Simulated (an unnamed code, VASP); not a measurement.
# One calculation of TiO2, two programs

INCAR

```
ALGO = Normal
EDIFF = 1E-6
ENCUT = 1340
GGA = PE
GGA_COMPAT = False
ISIF = 2
ISMEAR = -1
LASPH = True
LCHARG = True
LDAU = True
LDAUJ = 0 0
LDAUL = 2 -1
LDAUPRINT = 1
LDAUTYPE = 2
LDAUU = 3 0
LELF = True
LMAXMIX = 4
LREAL = False
LVHAR = True
LWAVE = False
NBANDS = 33
NELM = 200
PREC = Accurate
SIGMA = 0.05
```

File KPOINTS:

```
k-points
0
Gamma
  6 6 9
```

File POSCAR:

```
TiO2
1.0
    4.5998373239      0.0000000000      0.0000000000
    0.0000000000      4.5998373239      0.0000000000
    0.0000000000      0.0000000000      2.9592135600
Ti O
2 4
Direct
    0.0000000000      0.0000000000      0.5000000000
    0.5000000000      0.5000000000      0.0000000000
    0.3043213200      0.3043213200      0.5000000000
    0.1956786800      0.8043213200      0.0000000000
    0.8043213200      0.1956786800      0.0000000000
    0.6956786800      0.6956786800      0.5000000000
```

The input input.yaml:

```yaml
crystal:
  lattice:
    - [4.5998373239, 0.0, 0.0]
    - [0.0, 4.5998373239, 0.0]
    - [0.0, 0.0, 2.95921356]
  atoms:
    - { symbol: Ti, position: [0.0, 0.0, 0.5] }
    - { symbol: Ti, position: [0.5, 0.5, 0.0] }
    - { symbol: O, position: [0.30432132, 0.30432132, 0.5] }
    - { symbol: O, position: [0.19567868, 0.80432132, 0.0] }
    - { symbol: O, position: [0.80432132, 0.19567868, 0.0] }
    - { symbol: O, position: [0.69567868, 0.69567868, 0.5] }
hamiltonian:
  xc: pbe
  pseudopotentials: { kind: paw }
  hubbard: { sites: [{ species: Ti, l: d, u_eff: 3.0 }] }
kpoints:
  mp_grid: { grid: [6, 6, 9] }
  band_path:
    path:
      - [[0.0, 0.0, 0.0], [0.0, 0.5, 0.0], [0.5, 0.5, 0.0], [0.0, 0.0, 0.0], [0.0, 0.0, 0.5], [0.0, 0.5, 0.5], [0.5, 0.5, 0.5], [0.0, 0.0, 0.5]]
      - [[0.0, 0.5, 0.0], [0.0, 0.5, 0.5]]
      - [[0.5, 0.5, 0.0], [0.5, 0.5, 0.5]]
    npoints: 14
scf:
  occupations: { method: fermi_dirac, width: 0.05 }
  n_extra_bands: 15
output:
  forces: true
  stress: true
  eigenvalues: true
  fatbands: false
```

Alike in both runs: functional PBE; k mesh 6 × 6 × 9; occupations fermi-dirac, width 0.05 eV; no spin polarisation; Hubbard terms Ti d U = 3.0 eV.

|  | VASP | unnamed code |
| --- | --- | --- |
| version | VASP 6.6.1 | unnamed code |
| potentials or method | VASP PAW PBE potentials, release 64 (Ti_sv, O_h) | unnamed-code PAW |
| plane-wave cutoff (eV) | 1340 | 420 |
| valence electrons in the cell | 48 | 48 |
| task | single point | band structure |

|  | VASP | unnamed code | unnamed code less VASP |
| --- | --- | --- | --- |
| gap on the k mesh at the Fermi level (eV) | 2.23 | 2.19 | -0.038 |
| least direct gap on the mesh (eV) | 2.23 | 2.21 | -0.017 |
| pressure (GPa) | 10.2 | 6.9 | -3.31 |
| traceless stress, the component that is largest in VASP (GPa) | 2.10 | 1.69 | -0.402 |
| rms of the force components (eV/Å) | 0.047 | 0.006 | -0.0412 |

The programs project onto different local orbitals, so the same U acts differently, and such runs can settle in different states. Atom by atom the forces differ by 0.052 eV/Å (rms over components).

Cost of the runs:

|  | VASP | unnamed code |
| --- | --- | --- |
| wall time | not given | 8.4 s |
| run on | 1 core | 2 threads |
| processor | Intel Xeon Platinum 8488C (Sapphire Rapids) | Arm Neoverse V1 |
| launch command | `mpirun -np 1 vasp_std > vasp.out` | `dft run input.yaml --threads 2 --pin off --max-ram 5632MiB --backend cpu --events-out ev --progress --plain --runs-dir out` |

Each run was timed once on a shared host, so it is rough. A time includes anything else that the run computed. The unnamed code was a development build.
